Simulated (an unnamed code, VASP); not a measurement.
AlRu: VASP beside the unnamed code

```
CELL_PARAMETERS angstrom
2.89302 0.00000 0.00000
0.00000 2.89302 0.00000
0.00000 0.00000 2.89302
ATOMIC_POSITIONS crystal
Al 0.00000 0.00000 0.00000
Ru 0.50000 0.50000 0.50000
```

Change from the starting cell: equal strain along all axes, cell held, atoms relaxed: -3.0 %.

Alike in both runs: task single point; functional r2SCAN; k mesh 18 × 18 × 18; occupations gaussian, width 0.1 eV; no spin polarisation.

|  | VASP | unnamed code |
| --- | --- | --- |
| version | VASP 6.6.1 | unnamed code |
| potentials or method | VASP PAW PBE potentials, release 64 (Al, Ru_pv) | scalar-relativistic, plane waves, PAW |
| plane-wave cutoff (eV) | 520 | 500 |
| valence electrons in the cell | 17 | 19 |

The unnamed code gave:

```
gap on the k mesh at the Fermi level (eV) : none
pressure (GPa)                            : 24.5
```

Task: Which values does VASP return?

Result: gap on the k mesh at the Fermi level (eV): none; pressure (GPa): 24.9.

VASP's potentials were made for PBE, not for r2SCAN. A gap of «none» marks a metal or a gap that the smearing closes. The functional is the same, so the differences come from potentials, cutoffs and numerics. VASP's potentials hold 17 valence electrons a cell and the unnamed code's 19, so a difference there can come from the potentials and not from the codes.

Cost of the runs:

|  | VASP | unnamed code |
| --- | --- | --- |
| wall time | not given | 8.6 s |
| run on | 1 core | 1 thread |
| processor | Intel Xeon Platinum 8375C (Ice Lake) | Arm Neoverse V2 |
| launch command | `mpirun -np 1 vasp_std > vasp.out` | `dft run input.yaml --threads 1 --pin off --max-ram 2560MiB --backend cpu --events-out ev --progress --plain --runs-dir out` |

Each run was timed once on a host shared with other jobs, which can slow it. A run may also have computed things that aren't shown. The unnamed code was a development build. These times show the scale of the cost.
